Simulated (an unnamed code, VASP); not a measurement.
Ca2Se: VASP beside the unnamed code

```xyz
3
Lattice="0.0000 3.7200 3.7200 3.7200 0.0000 3.7200 3.7200 3.7200 0.0000" Properties=species:S:1:pos:R:3 pbc="T T T"
Ca    5.5800    5.5800    5.5800
Ca    3.7200    3.7200    3.7200
Se    0.0000    0.0000    0.0000
```

Alike in both runs: task relaxation of cell and atoms; functional PBE; k mesh 10 × 10 × 10; occupations gaussian, width 0.1 eV; no spin polarisation.

```csv
,VASP,unnamed code
version,VASP 6.6.1,unnamed code
potentials or method,"VASP PAW PBE potentials, release 64 (Ca_sv, Se), cutoff 600 eV","scalar-relativistic, plane waves, PAW"
valence electrons in the cell,26,36
```

VASP gave:

* gap on the k mesh at the Fermi level, each at its own relaxed structure (eV): none
* relaxed volume (Å³/atom): 35.09
* relaxed cell length with the largest relative difference (Å): 5.300

Q: What did the unnamed code give for the same quantities?

A: gap on the k mesh at the Fermi level, each at its own relaxed structure (eV): none; relaxed volume (Å³/atom): 34.99; relaxed cell length with the largest relative difference (Å): 5.295.

A gap of «none» marks a metal or a gap that the smearing closes. VASP's potentials hold 26 valence electrons a cell and the unnamed code's 36, so a difference there can come from the potentials and not from the codes.
